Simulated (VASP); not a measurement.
# HC33 in VASP: single point with PBEsol

Aim: the single point of HC33 with PBEsol.

Everything below comes from runs of VASP 6.6.1. Logs are shortened: lines on timing, memory, paths and dates and some standing lists are left out, and cuts for length are marked.

### Step 1. The cell of the first run

The cell holds a slab with vacuum, 34 atoms: a = 9.864 Å, b = 9.864 Å, c = 11.000 Å, α = 90.00°, β = 90.00°, γ = 120.00°.

### Step 2. Single point, PBEsol, collinear spin

Contents of INCAR:

```
SYSTEM = HC33
PREC = Accurate
ENCUT = 520
EDIFF = 1E-6
ISMEAR = 0
SIGMA = 0.05
LREAL = Auto
LASPH = .TRUE.
NELM = 150
ALGO = Normal
ISIF = 2
LWAVE = .FALSE.
LCHARG = .TRUE.
ISPIN = 2
MAGMOM = 0 0 0 0 0 0 0 0 0 0 0 0 0 0 0 0 0 0 0 0 0 0 0 0 0 0 0 0 0 0 0 0 1 0
LORBIT = 11
GGA = PS
LELF = .TRUE.
LVHAR = .TRUE.
NBANDS = 94
NCORE = 4
```

Contents of KPOINTS:

```
regular mesh
0
G
  2 2 1
  0 0 0
```

Contents of POSCAR:

```
HC33
1.0
    9.8640000000      0.0000000000      0.0000000000
   -4.9320000000      8.5424750000      0.0000000000
    0.0000000000      0.0000000000     11.0000000000
C H
33 1
Direct
    0.0013427128     -0.0015172910      0.0896612343
    0.1659293190      0.0790581058      0.0971058943
   -0.0057375545      0.2463787466      0.1073254688
    0.1685528560      0.3381719377      0.1343461398
    0.0006137503      0.5000094393      0.0859951798
    0.1690698226      0.5841046899      0.0875245645
    0.0010352227      0.7492907383      0.0791027639
    0.1671460343      0.8325094764      0.0796013490
    0.2497351556     -0.0008396208      0.0865408576
    0.4182948539      0.0835782194      0.0868740906
    0.2551552407      0.2463592528      0.1379796987
    0.4218732686      0.3353779667      0.0966233780
    0.2529562237      0.5036509129      0.0974484916
    0.4165374088      0.5833890767      0.0879720737
    0.2516169351      0.7499762381      0.0802599189
    0.4178351974      0.8331228173      0.0805548952
    0.5012184575      0.0008575295      0.0820567370
    0.6677058857      0.0835053069      0.0812672151
    0.5018748929      0.2507181759      0.0861444261
    0.6678709623      0.3335825583      0.0784460772
    0.5011445962      0.4983959321      0.0874687282
    0.6677879053      0.5823619954      0.0789990842
    0.5002521146      0.7496178441      0.0804429522
    0.6674831996      0.8321771874      0.0792645070
    0.7505963289     -0.0017054719      0.0820567540
    0.9156338155      0.0800046496      0.0914448629
    0.7504779626      0.2500208977      0.0793566350
    0.9162754843      0.3341412672      0.0863625679
    0.7509846859      0.4995578509      0.0781967444
    0.9179112134      0.5823504976      0.0795350720
    0.7508962406      0.7491653086      0.0785521222
    0.9172762696      0.8318013909      0.0802643052
    0.0630549696      0.2973931541      0.2420841415
    0.2673759887      0.2306547597      0.2376864989
```

Potentials or basis: VASP PAW PBE potentials, release 64 (C, H).

The run is started by

```
cat potpaw_PBE.64/C/POTCAR potpaw_PBE.64/H/POTCAR > POTCAR
mpirun -np 4 vasp_std > vasp.out
```

OUTCAR:

```text
SYSTEM = HC33
   PREC = Accurate
   ENCUT = 520
   EDIFF = 1E-6
   ISMEAR = 0
   LREAL = Auto
   LASPH = .TRUE.
   NELM = 150
   ISIF = 2
   ISPIN = 2
   LORBIT = 11
   GGA = PS

 ion  position               nearest neighbor table
   1  0.001  0.998  0.090-   2 1.41  32 1.43  26 1.43
   2  0.166  0.079  0.097-   9 1.40   1 1.41  11 1.50
   3  0.994  0.246  0.107-  26 1.43  28 1.44   4 1.52  33 1.60
   4  0.169  0.338  0.134-  13 1.47  33 1.49   3 1.52  11 1.52
   5  0.001  0.500  0.086-  30 1.41  28 1.42   6 1.44
   6  0.169  0.584  0.088-  13 1.41  15 1.42   5 1.44
   7  0.001  0.749  0.079-   8 1.42  32 1.42  30 1.43
   8  0.167  0.833  0.080-   7 1.42   9 1.43  15 1.43
   9  0.250  0.999  0.087-   2 1.40   8 1.43  10 1.44
  10  0.418  0.084  0.087-  17 1.42  19 1.43   9 1.44
  11  0.255  0.246  0.138-  34 1.12  12 1.50   2 1.50   4 1.52
  12  0.422  0.335  0.097-  21 1.40  19 1.41  11 1.50
  13  0.253  0.504  0.097-  14 1.40   6 1.41   4 1.47
  14  0.417  0.583  0.088-  13 1.40  23 1.42  21 1.45
  15  0.252  0.750  0.080-   6 1.42  16 1.42   8 1.43
  16  0.418  0.833  0.081-  23 1.42  15 1.42  17 1.43
  17  0.501  0.001  0.082-  10 1.42  18 1.42  16 1.43
[... 13 lines left out ...]
  31  0.751  0.749  0.079-  32 1.42  24 1.42  22 1.42
  32  0.917  0.832  0.080-   7 1.42  31 1.42   1 1.43
  33  0.063  0.297  0.242-   4 1.49   3 1.60
  34  0.267  0.231  0.238-  11 1.12

  LATTYP: Found a hexagonal cell.
 ALAT       =     9.8640000000
 C/A-ratio  =     1.1151662612

  Lattice vectors:

 A1 = (   9.8640000000,   0.0000000000,   0.0000000000)
 A2 = (  -4.9320000000,   8.5424750000,   0.0000000000)
 A3 = (   0.0000000000,   0.0000000000,  11.0000000000)

Analysis of symmetry for initial positions (statically):
=====================================================================
 Subroutine PRICEL returns:
 Original cell was already a primitive cell.

 Routine SETGRP: Setting up the symmetry group for a
 hexagonal supercell.

 Subroutine GETGRP returns: Found  1 space group operations
 (whereof  1 operations were pure point group operations)
 out of a pool of 24 trial point group operations.

The static configuration has the point symmetry C_1 .

Analysis of symmetry for dynamics (positions and initial velocities):
=====================================================================
 Subroutine PRICEL returns:
 Original cell was already a primitive cell.

 Routine SETGRP: Setting up the symmetry group for a
 hexagonal supercell.

 Subroutine GETGRP returns: Found  1 space group operations
 (whereof  1 operations were pure point group operations)
 out of a pool of 24 trial point group operations.

The dynamic configuration has the point symmetry C_1 .

Analysis of structural, dynamic, and magnetic symmetry:
=====================================================================
 Subroutine PRICEL returns:
 Original cell was already a primitive cell.

 Routine SETGRP: Setting up the symmetry group for a
 hexagonal supercell.

 Subroutine GETGRP returns: Found  1 space group operations
 (whereof  1 operations were pure point group operations)
 out of a pool of 24 trial point group operations.

The overall configuration has the point symmetry C_1 .

 Subroutine INISYM returns: Found  1 space group operations
 (whereof  1 operations are pure point group operations),
 and found     1 'primitive' translations

----------------------------------------------------------------------------------------

                                     Primitive cell

  volume of cell :     926.8927

  direct lattice vectors                    reciprocal lattice vectors
     9.864000000  0.000000000  0.000000000     0.101378751  0.058531046  0.000000000
    -4.932000000  8.542475000  0.000000000     0.000000000  0.117062093  0.000000000
     0.000000000  0.000000000 11.000000000     0.000000000  0.000000000  0.090909091

  length of vectors
     9.864000000  9.864000361 11.000000000     0.117062097  0.117062093  0.090909091

  position of ions in fractional coordinates (direct lattice)
     0.001342713  0.998482709  0.089661234
     0.165929319  0.079058106  0.097105894
     0.994262445  0.246378747  0.107325469
     0.168552856  0.338171938  0.134346140
     0.000613750  0.500009439  0.085995180
     0.169069823  0.584104690  0.087524565
[... 26 lines left out ...]
     0.063054970  0.297393154  0.242084142
[... 61 lines left out ...]
 ===========================================

 Found      4 irreducible k-points:

 Following reciprocal coordinates:
            Coordinates               Weight
  0.000000  0.000000  0.000000      1.000000
  0.500000 -0.000000  0.000000      1.000000
  0.000000  0.500000  0.000000      1.000000
  0.500000  0.500000  0.000000      1.000000
   k-points           NKPTS =      4   k-points in BZ     NKDIM =      4   number of bands    NBANDS=     94
   number of dos      NEDOS =    301   number of ions     NIONS =     34
   total plane-waves  NPLWV = 537600
   dimension x,y,z NGX =    80 NGY =   80 NGZ =   84
   dimension x,y,z NGXF=   160 NGYF=  160 NGZF=  168
   ions per type =              33   1
   NGX,Y,Z   is equivalent  to a cutoff of  13.48, 13.48, 12.70 a.u.
   NGXF,Y,Z  is equivalent  to a cutoff of  26.97, 26.97, 25.39 a.u.
 SYSTEM =  HC33
   PREC   = accura    normal or accurate (medium, high low for compatibility)
   ISTART =      0    job   : 0-new  1-cont  2-samecut
   ICHARG =      2    charge: 1-file 2-atom 10-const
   ISPIN  =      2    spin polarized calculation?
   LNONCOLLINEAR =      F non collinear calculations
   LSORBIT =      F    spin-orbit coupling
   LASPH  =      T    aspherical Exc in radial PAW
   ENCUT  =  520.0 eV  38.22 Ry    6.18 a.u.  18.34 18.34 20.45*2*pi/ulx,y,z
   NELM   =    150;   NELMIN=  2; NELMDL= -5     # of ELM steps
   EDIFF  = 0.1E-05   stopping-criterion for ELM
   LREAL  =      T    real-space projection
   EDIFFG = 0.1E-04   stopping-criterion for IOM
   NSW    =      0    number of steps for IOM
   IBRION =     -1    ionic relax: 0-MD 1-quasi-New 2-CG
   NFREE  =      0    steps in history (QN), initial steepest desc. (CG)
   ISIF   =      2    stress and relaxation
   ISYM   =      2    0-nonsym 1-usesym 2-fastsym
   POTIM  = 0.5000    time-step for ionic-motion
   TEBEG  =    0.0;   TEEND  =   0.0 temperature during run
   PSTRESS=    0.0 pullay stress
   NELECT =     133.0000    total number of electrons
   NUPDOWN=      -1.0000    fix difference up-down
   EMIN   =  10.00;   EMAX   =-10.00  energy-range for DOS
   EFERMI =   0.00;   METHOD = LEGACY
   ISMEAR =     0;   SIGMA  =   0.05  broadening in eV -4-tet -1-fermi 0-gaus
   EFERMI_NEDOS =   21; number of points for ismear=-14 and -15
   IALGO  =     38    algorithm
   IMIX   =      4    mixing-type and parameters
     AMIX     =   0.40;   BMIX     =  1.00
     AMIX_MAG =   1.60;   BMIX_MAG =  1.00
  volume/ion in A,a.u.               =      27.26       183.97
  Fermi-wavevector in a.u.,A,eV,Ry     =   0.857069  1.619625  9.994384  0.734566
  Thomas-Fermi vector in A             =   1.974066
   LORBIT       =     11    0 simple, 1 ext, 2 COOP (PROOUT), +10 PAW based schemes
   GGA     = PS    functional components
   LHFCALC =     F    Hartree Fock is set to
   AEXX    =    0.0000 exact exchange contribution
   IVDW    =     0    specifies the selected vdW correction
   LEPSILON=     F    determine dielectric tensor
   LRPA    =     F    only Hartree local field effects (RPA)
 spin polarized calculation
 Gauss-broadening in eV      SIGMA  =   0.05
  energy-cutoff  :      520.00
  volume of cell :      926.89
 maximum number of plane-waves:     24941
 NGX is ok and might be reduce to    80

 number of electron     133.0000004 magnetization       0.5449922

 Free energy of the ion-electron system (eV)
  ---------------------------------------------------
  ext. energy  EPLUGINS =         0.00000000
  ---------------------------------------------------
  free energy    TOTEN  =      -314.32465799 eV

  energy without entropy =     -314.32114609  energy(sigma->0) =     -314.32290204

 E-fermi :  -1.6591     XC(G=0):  -4.0944

 val. band max:       -1.7065165500   @ k =   0.5000   0.5000   0.0000
 cond. band min:      -1.6154671711   @ k =   0.5000  -0.0000   0.0000
 fundamental gap:      0.0910493790
 Fermi energy:        -1.6591097692

 spin component 1

 k-point     1 :       0.0000    0.0000    0.0000
  band No.  band energies     occupation
      1     -21.3961      1.00000
      2     -20.4214      1.00000
      3     -19.7624      1.00000
      4     -19.7282      1.00000
      5     -19.7148      1.00000
      6     -19.6782      1.00000
[... 313 lines left out ...]
     77       2.5198      0.00000
     78       2.8231      0.00000
 Fermi energy:        -1.6591097692

 spin component 2

 k-point     1 :       0.0000    0.0000    0.0000
  band No.  band energies     occupation
      1     -21.3548      1.00000
      2     -20.3597      1.00000
      3     -19.7544      1.00000
      4     -19.7258      1.00000
      5     -19.7086      1.00000
      6     -19.6767      1.00000
[... 313 lines left out ...]
     77       2.5280      0.00000
     78       2.8471      0.00000
 [bands above 78 left out]

------------------------ aborting loop because EDIFF is reached ----------------------------------------

  FORCE on cell =-STRESS in cart. coord.  units (eV):
  Direction    XX          YY          ZZ          XY          YZ          ZX
  --------------------------------------------------------------------------------------
  -------------------------------------------------------------------------------------
  Total       -2.5069307     -0.1152548      0.0443162      0.2895365     -0.0221477     -0.0216393
  in kB       -4.3333467     -0.1992233      0.0766026      0.5004773     -0.0382834     -0.0374046
  external PRESSURE =      -1.4853225 kB  Pullay stress =       0.0000000 kB

 VOLUME and BASIS-vectors are now :
 -----------------------------------------------------------------------------
  energy-cutoff  :      520.00
  volume of cell :      926.89
      direct lattice vectors                 reciprocal lattice vectors
     9.864000000  0.000000000  0.000000000     0.101378751  0.058531046  0.000000000
    -4.932000000  8.542475000  0.000000000     0.000000000  0.117062093  0.000000000
     0.000000000  0.000000000 11.000000000     0.000000000  0.000000000  0.090909091

 POSITION                                       TOTAL-FORCE (eV/Angst)
 -----------------------------------------------------------------------------------
     -4.91127      8.52951      0.98627        -0.003333      0.005503     -0.002357
      1.24681      0.67535      1.06816         0.007864      0.004760     -0.003350
      8.59226      2.10468      1.18058        -0.001786     -0.018805     -0.049832
     -0.00526      2.88883      1.47781         0.057764      0.010646     -0.053557
     -2.45999      4.27132      0.94595         0.012918      0.002351      0.004069
     -1.21310      4.98970      0.96277        -0.017063     -0.001549      0.000072
[... 26 lines left out ...]
     -0.84477      2.54047      2.66293        -0.035861     -0.013783      0.127195
      1.49981      1.97036      2.61455         0.000017     -0.005511      0.040257
 -----------------------------------------------------------------------------------
    total drift:                                0.082562     -0.014157     -0.005142

  FREE ENERGIE OF THE ION-ELECTRON SYSTEM (eV)
  ---------------------------------------------------
  free  energy   TOTEN  =      -314.3246579869 eV

  energy  without entropy=     -314.3211460869  energy(sigma->0) =     -314.32290204

 total charge

# of ion       s       p       d       tot
------------------------------------------
    1        0.856   1.790   0.000   2.646
    2        0.858   1.759   0.000   2.617
    3        0.841   1.794   0.000   2.634
    4        0.832   1.783   0.000   2.615
    5        0.857   1.787   0.000   2.644
    6        0.858   1.785   0.000   2.643
[... 26 lines left out ...]
   33        0.981   1.281   0.000   2.262
   34        0.607   0.042   0.000   0.649
--------------------------------------------------
tot         28.990  58.315   0.000  87.305

 magnetization (x)

# of ion       s       p       d       tot
------------------------------------------
    1        0.000   0.003   0.000   0.003
    2       -0.000  -0.007   0.000  -0.007
    3       -0.001  -0.000   0.000  -0.001
    4       -0.002  -0.006   0.000  -0.008
    5        0.000   0.005   0.000   0.005
    6       -0.000   0.001   0.000   0.001
[... 26 lines left out ...]
   33        0.012   0.231   0.000   0.243
   34       -0.003   0.000   0.000  -0.003
--------------------------------------------------
tot          0.020   0.260   0.000   0.280
```

Wall time 13 min (4 MPI ranks of Intel Xeon Platinum 8375C at 2.90GHz (Ice Lake), shared host); peak memory 0.53 GiB.

What came out:

```
Free energy                                           : -314.3247 eV
Largest force                                         : 0.133 eV/Å
Net moment                                            : 0.54 μB per cell
Site moments                                          : C +0.00, -0.01, -0.00, +0.01, +0.24 (each value once); H -0.00 μB
Valence electrons inside the program's atomic spheres : C 2.65, 2.62, 2.63, 2.64, 2.60, 2.26 (each value once); H 0.65
```

Forces on the atoms (eV/Å):
```
C   -0.003  0.006 -0.002
C    0.008  0.005 -0.003
C   -0.002 -0.019 -0.050
C    0.058  0.011 -0.054
C    0.013  0.002  0.004
C   -0.017 -0.002  0.000
C    0.003  0.003 -0.004
C   -0.003 -0.005 -0.003
C    0.006  0.000  0.001
C   -0.009 -0.004  0.001
C   -0.022  0.019 -0.001
C   -0.008 -0.012 -0.002
C    0.006 -0.005  0.001
C    0.014 -0.010 -0.003
C    0.006  0.010 -0.002
C   -0.005  0.000 -0.005
C    0.005  0.004 -0.003
C   -0.001 -0.003  0.002
C    0.004  0.002 -0.003
C    0.005  0.005  0.000
C   -0.007  0.003 -0.004
C   -0.005 -0.001 -0.002
C    0.004 -0.002 -0.003
C   -0.001  0.000 -0.002
C   -0.009 -0.005 -0.005
C    0.017  0.006 -0.001
C   -0.008 -0.003 -0.009
C   -0.004  0.009 -0.002
C   -0.005  0.002 -0.004
C   -0.005  0.000 -0.003
C   -0.004  0.001 -0.003
C    0.003  0.003 -0.002
C   -0.036 -0.014  0.127
H    0.000 -0.006  0.040
```

Levels at points of the mesh, in eV from the Fermi level:
Spin up:
| k point | band 64 | band 65 | band 66 | band 67 | band 68 | band 69 | band 70 | band 71 |
| --- | --- | --- | --- | --- | --- | --- | --- | --- |
| (0.00, 0.00, 0.00) | -2.42 | -1.86 | -1.20 | -0.08 | 0.34 | 1.67 | 1.96 | 2.19 |
| (0.50, 0.00, 0.00) | -1.96 | -1.45 | -0.68 | 0.04 | 0.39 | 0.82 | 1.52 | 2.20 |
| (0.00, 0.50, 0.00) | -1.62 | -1.31 | -1.11 | -0.09 | 0.24 | 1.37 | 1.55 | 2.18 |
| (0.50, 0.50, 0.00) | -1.72 | -1.17 | -0.60 | -0.26 | 0.38 | 0.86 | 1.70 | 2.22 |
Spin down:
```tsv
k point	band 64	band 65	band 66	band 67	band 68	band 69
(0.00, 0.00, 0.00)	-2.41	-1.67	-1.13	0.29	0.84	1.77
(0.50, 0.00, 0.00)	-1.77	-1.42	-0.66	0.42	0.78	1.00
(0.00, 0.50, 0.00)	-1.58	-1.27	-1.04	0.17	0.83	1.43
(0.50, 0.50, 0.00)	-1.56	-1.10	-0.55	-0.05	0.84	1.10
```

Caveat: the k points lie up to 0.37 Å⁻¹ apart; there is no dipole correction, which matters where the two faces differ; the PAW data sets were made with another functional, which shifts forces and pressure a little.
